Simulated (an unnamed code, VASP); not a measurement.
**ZnS: VASP beside the unnamed code**

```xyz
8
Lattice="3.7770 0.0000 0.0000 -1.8885 3.2709 0.0000 0.0000 0.0000 12.3617" Properties=species:S:1:pos:R:3 pbc="T T T"
Zn    0.0000    0.0000    0.0006
Zn    0.0000    0.0000    6.1815
Zn    0.0000    2.1806    3.0907
Zn    1.8885    1.0903    9.2716
S     0.0000    0.0000    2.3152
S     0.0000    0.0000    8.4961
S     0.0000    2.1806    5.4099
S     1.8885    1.0903   11.5908
```

Alike in both runs: task single point; functional PBE; k mesh 9 × 9 × 4; occupations gaussian, width 0.05 eV; no spin polarisation.

```csv
,VASP,unnamed code
version,VASP 6.6.1,unnamed code
potentials or method,"VASP PAW PBE potentials, release 64 (Zn, S)","scalar-relativistic, plane waves, PAW"
plane-wave cutoff (eV),520,520
valence electrons in the cell,72,72
```

VASP gave:

| Item | Value |
| --- | --- |
| gap on the k mesh at the Fermi level (eV) | 2.30 |
| least direct gap on the mesh (eV) | 2.30 |
| pressure (GPa) | 4.5 |
| rms of the force components (eV/Å) | 0.006 |

Q: Which values does the unnamed code return?

A: gap on the k mesh at the Fermi level (eV): 2.29; least direct gap on the mesh (eV): 2.29; pressure (GPa): 4.3; rms of the force components (eV/Å): 0.006.

Atom by atom the forces differ by 0.000 eV/Å (rms over components).

Run times:

- unnamed code: 12 s of wall time on 2 threads of an Arm Neoverse V2, started by `dft run input.yaml --threads 2 --pin off --max-ram 4096MiB --backend cpu --events-out ev --progress --plain --runs-dir out`.

Each time is that of a single run on a host shared with other jobs, which can slow it. A run may also have computed things that aren't shown. The unnamed code was a development build. These times show the scale of the cost.
